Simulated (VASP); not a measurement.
Al3N:

```
Al N
1.0
     5.03155    0.00000    0.00000
    -2.51577    4.35745    0.00000
     0.00000    0.00000    2.83589
Al N
3 1
Direct
  0.00000 0.00000 0.50000
  0.66667 0.33333 0.50000
  0.33333 0.66667 0.50000
  0.00000 0.00000 0.00000
```

The cell was generated, and may not be a known phase.

| Property | Result |
| --- | --- |
| Program | VASP 6.6.1 |
| Task | relaxation of cell and atoms |
| Functional | PBE |
| Potentials or basis | VASP PAW PBE potentials, release 64 (Al, N) |
| Cutoff | 600 eV |
| k mesh | 5 × 5 × 7 |
| Occupations | gaussian, width 0.2 eV |
| Spin | no spin polarisation |

At the start: pressure 53.5 GPa; volume 15.54 Å³/atom.

Question: How do energy, volume and symmetry change on relaxing?

Answer: Over 11 steps the energy falls by 1316.9 meV/atom and the volume is 17.83 Å³/atom (+14.7 %); space group P6/mmm (No. 191, to 0.1 Å) before and after.

Step by step:
| step | energy change (eV) | largest force (eV/Å) | pressure (GPa) | volume (Å³) |
| --- | --- | --- | --- | --- |
| 1 | 0.0000 | 0.0000 | 53.51 | 62.18 |
| 2 | -1.2417 | 0.0000 | -13.99 | 111.13 |
| 3 | -5.0163 | 0.0000 | -7.15 | 81.85 |
| 4 | -5.0910 | 0.0000 | -5.51 | 80.25 |
| 5 | -5.1259 | 0.0000 | -2.80 | 78.09 |
| 6 | -5.1261 | 0.0000 | -3.24 | 78.41 |
| 7 | -5.2240 | 0.0000 | -1.85 | 74.86 |
| 8 | -5.2654 | 0.0000 | 0.22 | 71.52 |
| 9 | -5.2660 | 0.0000 | 0.56 | 71.05 |
| 10 | -5.2667 | 0.0000 | -0.35 | 71.48 |
| 11 | -5.2674 | 0.0000 | 0.02 | 71.30 |

Final structure:
```
CELL_PARAMETERS angstrom
4.80815 0.00000 0.00000
-2.40408 4.16398 0.00000
0.00000 0.00000 3.56129
ATOMIC_POSITIONS crystal
Al 0.00000 0.00000 0.50000
Al 0.66667 0.33333 0.50000
Al 0.33333 0.66667 0.50000
N 0.00000 0.00000 0.00000
```

Caveat: a cell axis changed by over 15 % at a fixed basis, so the end point is rough.

Run time: the PBE cell relaxation behind this (4 atoms in its input) took 2.1 min of wall time on one MPI rank of Intel Xeon (Emerald Rapids). Launch command: `mpirun -np 1 vasp_std > vasp.out`. The host was shared with other jobs, which can slow a run.
